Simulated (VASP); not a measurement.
Write the native input for VASP 6.6.1 that does the following.

```yaml
Task: single point
Functional: PBE
Potentials_or_basis: VASP PAW PBE potentials, release 64 (Mo_sv)
Cutoff: 500 eV
k_mesh: 8 × 8 × 8
Occupations: gaussian, width 0.1 eV
Spin: no spin polarisation
Dipole_correction: no
Further_INCAR_settings: ALGO = Normal; EDIFF = 1e-06; NBANDS = 13
```

The structure of Mo lies in POSCAR:

```
Mo
1.0
   -1.5816435775      1.5816435775      1.5816435775
    1.5816435775     -1.5816435775      1.5816435775
    1.5816435775      1.5816435775     -1.5816435775
Mo
1
Direct
    0.0000000000      0.0000000000      0.0000000000
```

One way to write it, as run:

INCAR

```
SYSTEM = Mo
PREC     = Accurate       ! precision mode
ENCUT    = 500            ! plane-wave cutoff, eV
EDIFF    = 1E-6           ! SCF threshold, eV
ISMEAR   = 0              ! smearing method
SIGMA    = 0.1            ! smearing width, eV
LREAL    = .False.        ! projectors in reciprocal space
LASPH    = .True.         ! aspherical terms in the spheres
NELM     = 120            ! most SCF steps
ALGO     = Normal         ! electronic algorithm
ISIF     = 2              ! what is computed and relaxed
LWAVE    = .False.        ! write WAVECAR
LCHARG   = .False.        ! write CHGCAR
GGA      = PE             ! functional
NBANDS   = 13             ! bands
GGA_COMPAT= .False.
```

KPOINTS

```
regular mesh
0
Gamma
  8 8 8
  0 0 0
```

Potentials or basis: VASP PAW PBE potentials, release 64 (Mo_sv).

Command:

```console
$ cat potpaw_PBE.64/Mo_sv/POTCAR > POTCAR
$ mpirun -np 1 vasp_std > vasp.out
```

It gave:

The pressure is 0.5 GPa and the band gap on the k mesh is zero (bands 7 and 8 overlap by 5.25 eV).

It took 5 s on 1 thread of Intel(R) Xeon(R) Processor (Emerald Rapids) (shared host), peak memory 0.12 GiB.
